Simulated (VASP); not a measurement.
Write the native input for VASP 6.6.1 that does the following.

| Item | Value |
| --- | --- |
| Task | single point |
| Functional | r2SCAN |
| Potentials or basis | VASP PAW PBE potentials, release 64 (Rb_sv, Br) |
| Cutoff | 520 eV |
| k mesh | 6 × 6 × 6 |
| Occupations | gaussian, width 0.02 eV |
| Spin | no spin polarisation |
| Dipole correction | no |
| Further INCAR settings | ALGO = Normal; EDIFF = 1e-06; NBANDS = 15 |

Crystal: RbBr.

```
CELL_PARAMETERS angstrom
4.15964 0.00000 0.00000
0.00000 4.15964 0.00000
0.00000 0.00000 3.94040
ATOMIC_POSITIONS crystal
Rb 0.00000 0.00000 0.00000
Br 0.50000 0.50000 0.50000
```

This cell differs from its parent crystal: uniaxial strain along c: -4.5 %, then relaxed in part.

The input as run:

POSCAR

```
RbBr
1.0
    4.1596367872      0.0000000000      0.0000000000
    0.0000000000      4.1596367872      0.0000000000
    0.0000000000      0.0000000000      3.9404038215
Rb Br
1 1
Direct
    0.0000000000      0.0000000000      0.0000000000
    0.5000000000      0.5000000000      0.5000000000
```

INCAR.step1

```
PREC = Accurate ; ENCUT = 520
ISMEAR = 0 ; SIGMA = 0.02
LREAL = False ; LASPH = True
NELM = 80 ; NBANDS = 15
GGA = PE ; ALGO = Normal
EDIFF = 1E-4 ; LWAVE = True
LCHARG = False
```

INCAR.step2

```
PREC = Accurate ; ENCUT = 520
EDIFF = 1E-6 ; ISMEAR = 0
SIGMA = 0.02 ; LREAL = False
LASPH = True ; NELM = 80
ALGO = Normal ; ISIF = 2
LWAVE = False ; LCHARG = True
METAGGA = R2SCAN ; LMIXTAU = True
LELF = True ; LVHAR = True
NBANDS = 15 ; ISTART = 1
```

KPOINTS

```
Automatic mesh
0
Gamma
  6 6 6
```

Potentials or basis: VASP PAW PBE potentials, release 64 (Rb_sv, Br).

Command:

```bash
$ cat potpaw_PBE.64/Rb_sv/POTCAR potpaw_PBE.64/Br/POTCAR > POTCAR
$ cp INCAR.step1 INCAR
$ mpirun -np 1 vasp_std > vasp.out
$ cp INCAR.step2 INCAR
$ mpirun -np 1 vasp_std > vasp.out
```

It gave:

```json
{
  "Pressure": "0.6 GPa",
  "Band gap on the k mesh": "4.73 eV (least direct gap 4.86 eV)"
}
```

Caveat: the cell differs from its parent crystal (uniaxial strain along c: -4.5 %, then relaxed in part); the PAW data sets were made with another functional, which shifts forces and pressure a little.

It took 50 s on 1 thread of Intel(R) Xeon(R) 6975P-C (Granite Rapids), on a shared host, peak memory 0.19 GiB.
